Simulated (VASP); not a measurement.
# Cr (Im-3m) in VASP: a series of runs

Cr is run at these levels: r2SCAN; tasks: single point.

All numbers are computed with VASP 6.6.1; they aren't measurements. Logs are shortened: lines on timing, memory, paths and dates and some standing lists are left out, and cuts for length are marked.

**1. The cell of the first run**

The structure is cubic, space group Im-3m (No. 229). The conventional cell has a = 2.830 Å, b = 2.830 Å, c = 2.830 Å, α = 90.00°, β = 90.00°, γ = 90.00°. Within 3.2 Å of Cr (site symmetry m-3m) lie 14 Cr at 2.45 to 2.83 Å.

**2. Single point, r2SCAN**

File POSCAR:

```
Cr
1.0
   -1.4149597590      1.4149597590      1.4149597590
    1.4149597590     -1.4149597590      1.4149597590
    1.4149597590      1.4149597590     -1.4149597590
Cr
1
Direct
    0.0000000000      0.0000000000      0.0000000000
```

File INCAR.step1:

```
SYSTEM = Cr
  ALGO = Normal
  EDIFF = 1E-5
  ENCUT = 550
  GGA = PE
  GGA_COMPAT = .FALSE.
  ISMEAR = -1
  LASPH = .TRUE.
  LCHARG = .FALSE.
  LREAL = .FALSE.
  LWAVE = .TRUE.
  NBANDS = 12
  NELM = 120
  PREC = Accurate
  SIGMA = 0.1
```

File INCAR.step2:

```
SYSTEM = Cr
  ALGO = Normal
  EDIFF = 1E-6
  ENCUT = 550
  GGA_COMPAT = .FALSE.
  ISIF = 2
  ISMEAR = -1
  ISTART = 1
  LASPH = .TRUE.
  LCHARG = .TRUE.
  LELF = .TRUE.
  LMIXTAU = .TRUE.
  LREAL = .FALSE.
  LVHAR = .TRUE.
  LWAVE = .FALSE.
  METAGGA = R2SCAN
  NBANDS = 12
  NELM = 120
  PREC = Accurate
  SIGMA = 0.1
```

File KPOINTS:

```
k-points
0
G
  9 9 9
  0 0 0
```

Potentials or basis: VASP PAW PBE potentials, release 64 (Cr_pv).

Command:

```
$ cat potpaw_PBE.64/Cr_pv/POTCAR > POTCAR
$ cp INCAR.step1 INCAR
$ mpirun -np 1 vasp_std > vasp.out
$ cp INCAR.step2 INCAR
$ mpirun -np 1 vasp_std > vasp.out
```

OUTCAR:

```text
SYSTEM = Cr
   EDIFF = 1E-6
   ENCUT = 550
   ISIF = 2
   ISMEAR = -1
   ISTART = 1
   LASPH = .TRUE.
   LREAL = .FALSE.
   METAGGA = R2SCAN
   NELM = 120
   PREC = Accurate

 ion  position               nearest neighbor table
   1  0.000  0.000  0.000-

  LATTYP: Found a body centered cubic cell.
 ALAT       =     2.8299195180

  Lattice vectors:

 A1 = (  -1.4149597590,   1.4149597590,   1.4149597590)
 A2 = (   1.4149597590,  -1.4149597590,   1.4149597590)
 A3 = (   1.4149597590,   1.4149597590,  -1.4149597590)

Analysis of symmetry for initial positions (statically):
=====================================================================
 Subroutine PRICEL returns:
 Original cell was already a primitive cell.

 Routine SETGRP: Setting up the symmetry group for a
 body centered cubic supercell.

 Subroutine GETGRP returns: Found 48 space group operations
 (whereof 48 operations were pure point group operations)
 out of a pool of 48 trial point group operations.

The static configuration has the point symmetry O_h .

Analysis of symmetry for dynamics (positions and initial velocities):
=====================================================================
 Subroutine PRICEL returns:
 Original cell was already a primitive cell.

 Routine SETGRP: Setting up the symmetry group for a
 body centered cubic supercell.

 Subroutine GETGRP returns: Found 48 space group operations
 (whereof 48 operations were pure point group operations)
 out of a pool of 48 trial point group operations.

The dynamic configuration has the point symmetry O_h .

 Subroutine INISYM returns: Found 48 space group operations
 (whereof 48 operations are pure point group operations),
 and found     1 'primitive' translations

----------------------------------------------------------------------------------------

                                     Primitive cell

  volume of cell :      11.3316

  direct lattice vectors                    reciprocal lattice vectors
    -1.414959759  1.414959759  1.414959759     0.000000000  0.353366940  0.353366940
     1.414959759 -1.414959759  1.414959759     0.353366940  0.000000000  0.353366940
     1.414959759  1.414959759 -1.414959759     0.353366940  0.353366940  0.000000000

  length of vectors
     2.450782193  2.450782193  2.450782193     0.499736319  0.499736319  0.499736319

  position of ions in fractional coordinates (direct lattice)
     0.000000000  0.000000000  0.000000000

  ion indices of the primitive-cell ions
   primitive index   ion index
                 1           1

----------------------------------------------------------------------------------------

 KPOINTS: k-points

Automatic generation of k-mesh.
 Grid dimensions read from file:
 generate k-points for:    9    9    9

 Generating k-lattice:

  Cartesian coordinates                     Fractional coordinates (reciprocal lattice)
     0.000000000  0.039262993  0.039262993     0.111111111  0.000000000  0.000000000
     0.039262993  0.000000000  0.039262993     0.000000000  0.111111111  0.000000000
     0.039262993  0.039262993  0.000000000     0.000000000  0.000000000  0.111111111

  Length of vectors
     0.055526258  0.055526258  0.055526258

  Shift w.r.t. Gamma in fractional coordinates (k-lattice)
     0.000000000  0.000000000  0.000000000

 Subroutine IBZKPT returns following result:
 ===========================================

 Found     35 irreducible k-points:

 Following reciprocal coordinates:
            Coordinates               Weight
  0.000000  0.000000  0.000000      1.000000
  0.111111  0.000000  0.000000     12.000000
  0.222222  0.000000  0.000000     12.000000
  0.333333  0.000000  0.000000     12.000000
  0.444444  0.000000  0.000000     12.000000
  0.111111  0.111111  0.000000     24.000000
[... 16 lines left out ...]
 -0.333333  0.444444  0.111111     48.000000
 -0.444444 -0.444444  0.111111     24.000000
 [... further k-points ...]
   k-points           NKPTS =     35   k-points in BZ     NKDIM =     35   number of bands    NBANDS=     12
   number of dos      NEDOS =    301   number of ions     NIONS =      1
   total plane-waves  NPLWV =   8000
   dimension x,y,z NGX =    20 NGY =   20 NGZ =   20
   dimension x,y,z NGXF=    40 NGYF=   40 NGZF=   40
   ions per type =               1
   NGX,Y,Z   is equivalent  to a cutoff of  13.57, 13.57, 13.57 a.u.
   NGXF,Y,Z  is equivalent  to a cutoff of  27.13, 27.13, 27.13 a.u.
 SYSTEM =  Cr
   PREC   = accura    normal or accurate (medium, high low for compatibility)
   ISTART =      1    job   : 0-new  1-cont  2-samecut
   ICHARG =      0    charge: 1-file 2-atom 10-const
   ISPIN  =      1    spin polarized calculation?
   LNONCOLLINEAR =      F non collinear calculations
   LSORBIT =      F    spin-orbit coupling
   LASPH  =      T    aspherical Exc in radial PAW
   ENCUT  =  550.0 eV  40.42 Ry    6.36 a.u.   4.69  4.69  4.69*2*pi/ulx,y,z
   NELM   =    120;   NELMIN=  2; NELMDL=  0     # of ELM steps
   EDIFF  = 0.1E-05   stopping-criterion for ELM
   LREAL  =      F    real-space projection
   EDIFFG = 0.1E-04   stopping-criterion for IOM
   NSW    =      0    number of steps for IOM
   IBRION =     -1    ionic relax: 0-MD 1-quasi-New 2-CG
   NFREE  =      0    steps in history (QN), initial steepest desc. (CG)
   ISIF   =      2    stress and relaxation
   ISYM   =      2    0-nonsym 1-usesym 2-fastsym
   POTIM  = 0.5000    time-step for ionic-motion
   TEBEG  =    0.0;   TEEND  =   0.0 temperature during run
   PSTRESS=    0.0 pullay stress
   NELECT =      12.0000    total number of electrons
   NUPDOWN=      -1.0000    fix difference up-down
   EMIN   =  10.00;   EMAX   =-10.00  energy-range for DOS
   EFERMI =   0.00;   METHOD = LEGACY
   ISMEAR =    -1;   SIGMA  =   0.10  broadening in eV -4-tet -1-fermi 0-gaus
   EFERMI_NEDOS =   21; number of points for ismear=-14 and -15
   IALGO  =     38    algorithm
   IMIX   =      4    mixing-type and parameters
     AMIX     =   0.40;   BMIX     =  1.00
     AMIX_MAG =   1.60;   BMIX_MAG =  1.00
  volume/ion in A,a.u.               =      11.33        76.47
  Fermi-wavevector in a.u.,A,eV,Ry     =   1.668673  3.153334 37.884995  2.784469
  Thomas-Fermi vector in A             =   2.754479
   LORBIT       =      0    0 simple, 1 ext, 2 COOP (PROOUT), +10 PAW based schemes
   METAGGA = R2SCAN    functional components
   LHFCALC =     F    Hartree Fock is set to
   AEXX    =    0.0000 exact exchange contribution
   IVDW    =     0    specifies the selected vdW correction
   LEPSILON=     F    determine dielectric tensor
   LRPA    =     F    only Hartree local field effects (RPA)
 non-spin polarized calculation
  energy-cutoff  :      550.00
  volume of cell :       11.33
 maximum number of plane-waves:       342
   NGX =  9   NGY =  9   NGZ =  9

 number of electron      12.0000002 magnetization

 Free energy of the ion-electron system (eV)
  ---------------------------------------------------
  ext. energy  EPLUGINS =         0.00000000
  ---------------------------------------------------
  free energy    TOTEN  =       -14.82713476 eV

  energy without entropy =      -14.80616901  energy(sigma->0) =      -14.81665189

 E-fermi :  11.2205     XC(G=0): -15.1130

 val. band max:       11.2016261720   @ k =  -0.3333   0.3333   0.2222
 cond. band min:      11.2697549264   @ k =  -0.2222   0.3333   0.1111
 fundamental gap:      0.0681287544
 Fermi energy:        11.2204607958

 k-point     1 :       0.0000    0.0000    0.0000
  band No.  band energies     occupation
      1     -33.1223      2.00000
      2     -33.1223      2.00000
      3     -33.1223      2.00000
      4       2.7023      2.00000
      5      10.2022      1.99992
      6      10.2022      1.99992
      7      10.2022      1.99992
      8      12.6216      0.00000
      9      12.6216      0.00000
     10      14.3967      0.00000
     11      34.4430      0.00000
     12      34.4430      0.00000

 k-point     2 :       0.1111    0.0000    0.0000
  band No.  band energies     occupation
      1     -33.2467      2.00000
      2     -33.1599      2.00000
      3     -33.1231      2.00000
      4       3.2679      2.00000
      5       9.9835      1.99999
      6      10.1481      1.99996
      7      10.5856      1.99651
      8      12.3989      0.00002
      9      12.6373      0.00000
     10      14.3955      0.00000
     11      33.1719      0.00000
     12      34.1954      0.00000

 k-point     3 :       0.2222    0.0000    0.0000
  band No.  band energies     occupation
      1     -33.5550      2.00000
      2     -33.2546      2.00000
      3     -33.1252      2.00000
      4       4.7381      2.00000
      5       9.4606      2.00000
      6       9.9040      2.00000
      7      11.6292      0.03302
      8      12.1981      0.00011
      9      12.7069      0.00000
     10      14.3916      0.00000
     11      29.8619      0.00000
     12      32.6719      0.00000
[... 286 lines left out ...]
 k-point    23 :      -0.3333    0.4444    0.1111
  band No.  band energies     occupation
      1     -33.9540      2.00000
      2     -33.5412      2.00000
      3     -33.2802      2.00000
      4       7.3941      2.00000
      5       8.9078      2.00000
      6       9.6839      2.00000
      7      11.7811      0.00732
      8      13.2546      0.00000
      9      14.3049      0.00000
     10      15.4431      0.00000
     11      24.2864      0.00000
     12      27.3028      0.00000

 k-point    24 :      -0.4444   -0.4444    0.1111
  band No.  band energies     occupation
      1     -34.0304      2.00000
      2     -33.5932      2.00000
      3     -33.2796      2.00000
      4       7.3944      2.00000
      5       9.2392      2.00000
      6       9.3773      2.00000
      7      11.9554      0.00129
      8      13.6499      0.00000
      9      14.3275      0.00000
     10      17.0956      0.00000
     11      21.7037      0.00000
     12      26.6835      0.00000

 [... further k-points ...]

------------------------ aborting loop because EDIFF is reached ----------------------------------------

  FORCE on cell =-STRESS in cart. coord.  units (eV):
  Direction    XX          YY          ZZ          XY          YZ          ZX
  --------------------------------------------------------------------------------------
  -------------------------------------------------------------------------------------
  Total        0.0285128      0.0285128      0.0285128      0.0000000      0.0000000     -0.0000000
  in kB        4.0314176      4.0314176      4.0314176      0.0000000      0.0000000     -0.0000000
  external PRESSURE =       4.0314176 kB  Pullay stress =       0.0000000 kB

 VOLUME and BASIS-vectors are now :
 -----------------------------------------------------------------------------
  energy-cutoff  :      550.00
  volume of cell :       11.33
      direct lattice vectors                 reciprocal lattice vectors
    -1.414959759  1.414959759  1.414959759     0.000000000  0.353366940  0.353366940
     1.414959759 -1.414959759  1.414959759     0.353366940  0.000000000  0.353366940
     1.414959759  1.414959759 -1.414959759     0.353366940  0.353366940  0.000000000

 POSITION                                       TOTAL-FORCE (eV/Angst)
 -----------------------------------------------------------------------------------
      0.00000      0.00000      0.00000         0.000000     -0.000000      0.000000
 -----------------------------------------------------------------------------------
    total drift:                                0.000000     -0.000000     -0.000000

  FREE ENERGIE OF THE ION-ELECTRON SYSTEM (eV)
  ---------------------------------------------------
  free  energy   TOTEN  =       -14.8271347635 eV

  energy  without entropy=      -14.8061690147  energy(sigma->0) =      -14.81665189
```

It took 50 s on 1 thread of Intel Xeon 8259CL, shared host; peak memory 0.1 GiB.

Results:

| Property | Result |
| --- | --- |
| Free energy | -14.8271 eV |
| Pressure | 0.4 GPa |
| Band gap on the k mesh | zero (bands 6 and 7 overlap by 3.19 eV) |

Levels at points of the mesh, in eV from the Fermi level:
```csv
k point,band 3,band 4,band 5,band 6,band 7,band 8,band 9,band 10
"(0.00, 0.00, 0.00)",-44.34,-8.52,-1.02,-1.02,-1.02,1.40,1.40,3.18
```

Caveat: the PAW data sets were made with another functional, which shifts forces and pressure a little; the run has no spin polarisation. Spin polarisation is off, so any magnetic state and its effect on volume and gap are missing.

**3. Single point, r2SCAN**

POSCAR is that of step 2.

File INCAR.step1:

```
SYSTEM = Cr
PREC     = Accurate       ! precision mode
ENCUT    = 550            ! plane-wave cutoff, eV
ISMEAR   = -1             ! smearing method
SIGMA    = 0.1            ! smearing width, eV
LREAL    = .FALSE.        ! projectors in reciprocal space
LASPH    = .TRUE.         ! aspherical terms in the spheres
NELM     = 120            ! most SCF steps
NBANDS   = 12             ! bands
GGA      = PE             ! functional
ALGO     = Normal         ! electronic algorithm
EDIFF    = 1E-5           ! SCF threshold, eV
LWAVE    = .TRUE.         ! write WAVECAR
LCHARG   = .FALSE.        ! write CHGCAR
GGA_COMPAT= .FALSE.
```

File INCAR.step2:

```
SYSTEM = Cr
PREC     = Accurate       ! precision mode
ENCUT    = 550            ! plane-wave cutoff, eV
EDIFF    = 1E-6           ! SCF threshold, eV
ISMEAR   = -1             ! smearing method
SIGMA    = 0.1            ! smearing width, eV
LREAL    = .FALSE.        ! projectors in reciprocal space
LASPH    = .TRUE.         ! aspherical terms in the spheres
NELM     = 120            ! most SCF steps
ALGO     = Normal         ! electronic algorithm
ISIF     = 2              ! what is computed and relaxed
LWAVE    = .FALSE.        ! write WAVECAR
LCHARG   = .FALSE.        ! write CHGCAR
METAGGA  = R2SCAN         ! meta-GGA
LMIXTAU  = .TRUE.       
NBANDS   = 12             ! bands
ISTART   = 1            
GGA_COMPAT= .FALSE.
```

File KPOINTS:

```
Automatic mesh
0
G
  12 12 12
  0 0 0
```

Potentials or basis: VASP PAW PBE potentials, release 64 (Cr_pv).

Command:

```
$ cat potpaw_PBE.64/Cr_pv/POTCAR > POTCAR
$ cp INCAR.step1 INCAR
$ mpirun -np 1 vasp_std > vasp.out
$ cp INCAR.step2 INCAR
$ mpirun -np 1 vasp_std > vasp.out
```

OUTCAR:

```text
SYSTEM = Cr
   PREC = Accurate
   ENCUT = 550
   EDIFF = 1E-6
   ISMEAR = -1
   LREAL = .FALSE.
   LASPH = .TRUE.
   NELM = 120
   ISIF = 2
   METAGGA = R2SCAN
   ISTART = 1

 ion  position               nearest neighbor table
   1  0.000  0.000  0.000-

  LATTYP: Found a body centered cubic cell.
 ALAT       =     2.8299195180

  Lattice vectors:

 A1 = (  -1.4149597590,   1.4149597590,   1.4149597590)
 A2 = (   1.4149597590,  -1.4149597590,   1.4149597590)
[... 537 lines left out ...]
     11      21.7112      0.00000
     12      27.8354      0.00000

 [... further k-points ...]

------------------------ aborting loop because EDIFF is reached ----------------------------------------

  FORCE on cell =-STRESS in cart. coord.  units (eV):
  Direction    XX          YY          ZZ          XY          YZ          ZX
  --------------------------------------------------------------------------------------
  -------------------------------------------------------------------------------------
  Total        0.0169222      0.0169222      0.0169222      0.0000000     -0.0000000     -0.0000000
  in kB        2.3926242      2.3926242      2.3926242      0.0000000     -0.0000000     -0.0000000
  external PRESSURE =       2.3926242 kB  Pullay stress =       0.0000000 kB

 VOLUME and BASIS-vectors are now :
 -----------------------------------------------------------------------------
  energy-cutoff  :      550.00
  volume of cell :       11.33
      direct lattice vectors                 reciprocal lattice vectors
    -1.414959759  1.414959759  1.414959759     0.000000000  0.353366940  0.353366940
     1.414959759 -1.414959759  1.414959759     0.353366940  0.000000000  0.353366940
     1.414959759  1.414959759 -1.414959759     0.353366940  0.353366940  0.000000000

 POSITION                                       TOTAL-FORCE (eV/Angst)
 -----------------------------------------------------------------------------------
      0.00000      0.00000      0.00000        -0.000000      0.000000     -0.000000
 -----------------------------------------------------------------------------------
    total drift:                                0.000000     -0.000000      0.000000

  FREE ENERGIE OF THE ION-ELECTRON SYSTEM (eV)
  ---------------------------------------------------
  free  energy   TOTEN  =       -14.8187054808 eV

  energy  without entropy=      -14.8006721289  energy(sigma->0) =      -14.80968880
```

OSZICAR.step1:

```text
N       E                     dE             d eps       ncg     rms          rms(c)
DAV:   1     0.825134391070E+02    0.82513E+02   -0.73441E+03  1728   0.126E+03
DAV:   2    -0.993851794158E+01   -0.92452E+02   -0.89235E+02  1760   0.302E+02
DAV:   3    -0.111584456649E+02   -0.12199E+01   -0.12152E+01  1908   0.416E+01
DAV:   4    -0.111646573703E+02   -0.62117E-02   -0.62116E-02  1852   0.297E+00
DAV:   5    -0.111647297626E+02   -0.72392E-04   -0.72391E-04  1892   0.296E-01    0.132E+01
DAV:   6    -0.955294881617E+01    0.16118E+01   -0.41975E+00  1812   0.349E+01    0.194E+00
DAV:   7    -0.953626399329E+01    0.16685E-01   -0.48627E-02  1764   0.303E+00    0.103E+00
DAV:   8    -0.952643906028E+01    0.98249E-02   -0.25706E-03  1872   0.823E-01    0.128E-01
DAV:   9    -0.952642536021E+01    0.13700E-04   -0.47233E-04  1764   0.343E-01    0.363E-02
DAV:  10    -0.952641962393E+01    0.57363E-05   -0.10964E-05  1064   0.584E-02
   1 F= -.95264196E+01 E0= -.95159329E+01  d E =-.209734E-01
```

Run time: 95 s. Hardware: 1 thread of Intel Xeon 8259CL, shared host; peak memory 0.1 GiB.

Results:

```yaml
Free_energy: -14.8187 eV
Pressure: 0.2 GPa
Band_gap_on_the_k_mesh: zero (bands 6 and 7 overlap by 3.55 eV)
```

Levels at points of the mesh, in eV from the Fermi level:
```
           k point  band 2  band 3  band 4  band 5  band 6  band 7  band 8  band 9  band 10  band 11
(0.00, 0.00, 0.00)  -44.26  -44.26   -8.45   -0.94   -0.94   -0.94    1.49    1.49     3.28    23.28
(0.50, 0.00, 0.00)  -44.57  -44.26   -4.72   -2.61    1.04    1.41    1.85    3.03     3.21    10.61
(0.50, 0.50, 0.50)  -44.95  -44.95   -4.48   -4.48    2.61    2.61    2.61    3.21    11.20    11.20
```

Caveat: the PAW data sets were made with another functional, which shifts forces and pressure a little; the run has no spin polarisation.

(Part 1 of 2 ends here.)

The gap in the log of VASP goes by the Fermi energy; the results here count the filled bands.